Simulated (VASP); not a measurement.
A run of VASP 6.6.1:

File INCAR:

```
SYSTEM = HfO2
PREC = Accurate ; ENCUT = 700
EDIFF = 1E-6 ; ISMEAR = 1
SIGMA = 0.15 ; LREAL = .False.
LASPH = .True. ; NELM = 200
ALGO = Normal ; ISIF = 2
LWAVE = .False. ; LCHARG = .False.
MAGMOM = 0 0 0 0 0 0 0 0 0 ; LORBIT = 11
LSORBIT = .True. ; GGA_COMPAT = .False.
LORBMOM = .True. ; LMAXMIX = 4
LDAU = .True. ; LDAUTYPE = 2
LDAUL = 2 -1 ; LDAUU = 7 0
LDAUJ = 0 0 ; LDAUPRINT = 1
GGA = PS ; IVDW = 13
NBANDS = 35 ; ISYM = -1
KPAR = 1
```

Contents of KPOINTS:

```
explicit points
343
Reciprocal
  0.07142857   0.07142857   0.07142857 1
  0.07142857   0.07142857   0.21428571 1
  0.07142857   0.07142857   0.35714286 1
  0.07142857   0.07142857   0.50000000 1
  0.07142857   0.07142857   0.64285714 1
  0.07142857   0.07142857   0.78571429 1
[... 335 lines left out ...]
  0.92857143   0.92857143   0.78571429 1
  0.92857143   0.92857143   0.92857143 1
```

The input POSCAR:

```
HfO2
1.0
    0.0000000000      2.5575000000      2.5575000000
    2.5575000000      0.0000000000      2.5575000000
    2.5575000000      2.5575000000      0.0000000000
Hf O
1 2
Direct
    0.0000000000      0.0000000000      0.0000000000
    0.7500000000      0.7500000000      0.7500000000
    0.2500000000      0.2500000000      0.2500000000
```

Potentials or basis: VASP PAW PBE potentials, release 64 (Hf_pv, O).

Run with:

```bash
$ cat potpaw_PBE.64/Hf_pv/POTCAR potpaw_PBE.64/O/POTCAR > POTCAR
$ mpirun -np 8 vasp_ncl > vasp.out
```

Hardware: 8 MPI ranks on Intel(R) Xeon(R) Platinum 8488C (Sapphire Rapids), with other jobs on the host.

Question: Estimate the wall time of this run.

Answer: It took 2.3 min on 8 MPI ranks on Intel(R) Xeon(R) Platinum 8488C (Sapphire Rapids) (shared host), peak memory 0.33 GiB a rank. Counts: scf iterations 14, k points 343.
